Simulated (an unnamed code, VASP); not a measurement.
One calculation of La, two programs

```
La
1.0
     3.51480    0.00000    0.00000
    -1.75740    3.04391    0.00000
     0.00000    0.00000   11.42980
La
4
Cartesian
  0.0000 0.0000 0.0000
  0.0000 0.0000 5.7149
  0.0000 2.0293 2.8575
  1.7574 1.0146 8.5724
```

Alike in both runs: task single point; functional PBEsol; k mesh 12 × 12 × 4; occupations gaussian, width 0.15 eV; no spin polarisation.

|  | VASP | unnamed code |
| --- | --- | --- |
| version | VASP 6.6.1 | unnamed code |
| potentials or method | VASP PAW PBE potentials, release 64 (La) | scalar-relativistic, plane waves, PAW |
| plane-wave cutoff (eV) | 520 | 420 |
| valence electrons in the cell | 44 | 44 |

```csv
,VASP,unnamed code,unnamed code less VASP
gap on the k mesh at the Fermi level (eV),none,none,-
pressure (GPa),3.4,3.3,-0.12
"traceless stress, the component that is largest in VASP (GPa)",-0.67,-0.68,-0.008
```

VASP's potentials were made for PBE, not for PBEsol. A gap of «none» marks a metal or a gap that the smearing closes. The functional is the same, so the differences come from potentials, cutoffs and numerics.

Neither program's run includes spin-orbit coupling.

Run times:

|  | VASP | unnamed code |
| --- | --- | --- |
| wall time | not given | 4 s |
| run on | 1 core | 4 threads |
| processor | Intel Xeon 6975P-C (Granite Rapids) | Intel Xeon at 2.7 GHz |
| launch command | `mpirun -np 1 vasp_std > vasp.out` | `dft run input.yaml --threads 4 --pin off --max-ram 10240MiB --backend cpu --events-out ev --progress --plain --runs-dir out` |

Each time is that of a single run on a shared host, so it is rough. A time includes anything else that the run computed. The unnamed code was a development build.
